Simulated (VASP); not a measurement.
Here is a VASP 6.6.1 calculation.

Contents of INCAR:

```
ALGO = Normal ; EDIFF = 1E-6
ENCUT = 600 ; GGA = PE
GGA_COMPAT = False ; ISIF = 2
ISMEAR = 0 ; ISPIN = 2
LASPH = True ; LCHARG = True
LELF = True ; LMAXMIX = 4
LORBIT = 11 ; LREAL = False
LVHAR = True ; LWAVE = False
MAGMOM = 4 2 2 ; NBANDS = 28
NELM = 200 ; PREC = Accurate
SIGMA = 0.1
```

The input KPOINTS:

```
k-points
0
Gamma
  6 6 6
```

The input POSCAR:

```
MnNi2
1.0
    3.1935018010      0.0000000000      0.0000000000
   -1.5967509005      2.7656536867      0.0000000000
    0.0000000000      0.0000000000      3.4481331738
Mn Ni
1 2
Direct
    0.0000000000      0.0000000000      0.0000000000
    0.3333333333      0.6666666667      0.5000000000
    0.6666666667      0.3333333333      0.5000000000
```

Potentials or basis: VASP PAW PBE potentials, release 64 (Mn_pv, Ni).

Command:

```console
$ cat potpaw_PBE.64/Mn_pv/POTCAR potpaw_PBE.64/Ni/POTCAR > POTCAR
$ mpirun -np 1 vasp_std > vasp.out
```

(1) What does it give for the site moments?

(2) Estimate the net moment.

(3) Predict the pressure.

Results:

(1) Mn +3.56; Ni +0.34 μB.

(2) 4.41 μB per cell.

(3) 101.2 GPa.

Caveat: the k points lie up to 0.38 Å⁻¹ apart.

Cost: the PBE single point behind this (3 atoms in its input) took 84 s on one MPI rank of Intel Xeon 8481C. The host was shared, so the time is rough.
